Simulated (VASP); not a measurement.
Runs of VASP 6.6.1 on TiBr. The structure is that of space group Pm-3m (No. 221), or close to it. The cells are those of the table. The cell was generated, and may not be a known phase.

| task | cell | k mesh | cutoff (eV) | gap on the mesh (eV) | pressure (GPa) | moment (μB) |
| --- | --- | --- | --- | --- | --- | --- |
| single point | a = 3.276 Å, 2 atoms | 16 × 16 × 16 | 520 | none | 0.1 | (b) |
| single point | a = 3.298, b = 3.298, c = 3.264 Å, 2 atoms | 4 × 4 × 6 | 520 | none | (a) | 0.82 |
| single point | a = 3.273 Å, 2 atoms | 6 × 6 × 6 | 520 | none | 0.4 | 0.93 |
| relaxation of cell and atoms | relaxed from a = 3.287 Å, 2 atoms | 6 × 6 × 6 | 600 | none | 0.1 | 0.94 |

Alike in all rows: level PBE; potentials or basis VASP PAW PBE potentials, release 64 (Ti_sv, Br); spin collinear; smearing gaussian 0.1 eV.

**Question.** Fill in the values left out.

**Answer.** (a) -0.1; (b) 0.87.

Caveats: some runs use coarse meshes; semilocal functionals often make such compounds metallic where correlation or magnetic order opens a gap, which also shifts bond lengths.

A k mesh can miss the band edges, and the runs leave out spin-orbit coupling on Br.

A gap of «none» marks levels without a gap at the run's occupations.

Wall times with 2 atoms in the input: PBE single point (3 runs), 9.2 to 50 s each; PBE cell relaxation, 22 s. They ran on one MPI rank of Intel Xeon 6975P-C (Granite Rapids). Launch command: `mpirun -np 1 vasp_std > vasp.out`. Each time covers all that its run computed. The hosts were shared, so the times are rough.
